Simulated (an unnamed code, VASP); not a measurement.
**Two plane-wave programs on Na**

```
CELL_PARAMETERS angstrom
-1.80145 1.80145 2.52500
1.80145 -1.80145 2.52500
1.80145 1.80145 -2.52500
ATOMIC_POSITIONS crystal
Na 0.00000 0.00000 0.00000
```

Alike in both runs: task single point; functional PBEsol; k mesh 16 × 16 × 16; occupations gaussian, width 0.15 eV; no spin polarisation.

|  | VASP | unnamed code |
| --- | --- | --- |
| version | VASP 6.6.1 | unnamed code |
| potentials or method | VASP PAW PBE potentials, release 64 (Na_pv) | scalar-relativistic, plane waves, PAW |
| plane-wave cutoff (eV) | 520 | 520 |
| valence electrons in the cell | 7 | 9 |

```csv
,VASP,unnamed code,unnamed code less VASP
gap on the k mesh at the Fermi level (eV),none,none,-
pressure (GPa),1.0,1.0,-0.01
```

VASP's potentials were made for PBE, not for PBEsol. A gap of «none» marks a metal or a gap that the smearing closes. VASP's potentials hold 7 valence electrons a cell and the unnamed code's 9, so a difference there can come from the potentials and not from the codes.

How long it took:

|  | VASP | unnamed code |
| --- | --- | --- |
| wall time | not given | 6.5 s |
| run on | 1 core | 1 thread |
| processor | Intel Xeon 8259CL | Arm Neoverse V1 |
| launch command | `mpirun -np 1 vasp_std > vasp.out` | `dft run input.yaml --threads 1 --pin off --max-ram 2048MiB --backend cpu --events-out ev --progress --plain --runs-dir out` |

Each run was timed once on a shared host, so it is rough. A time includes anything else that the run computed. The unnamed code was a development build. These times show the scale of the cost.
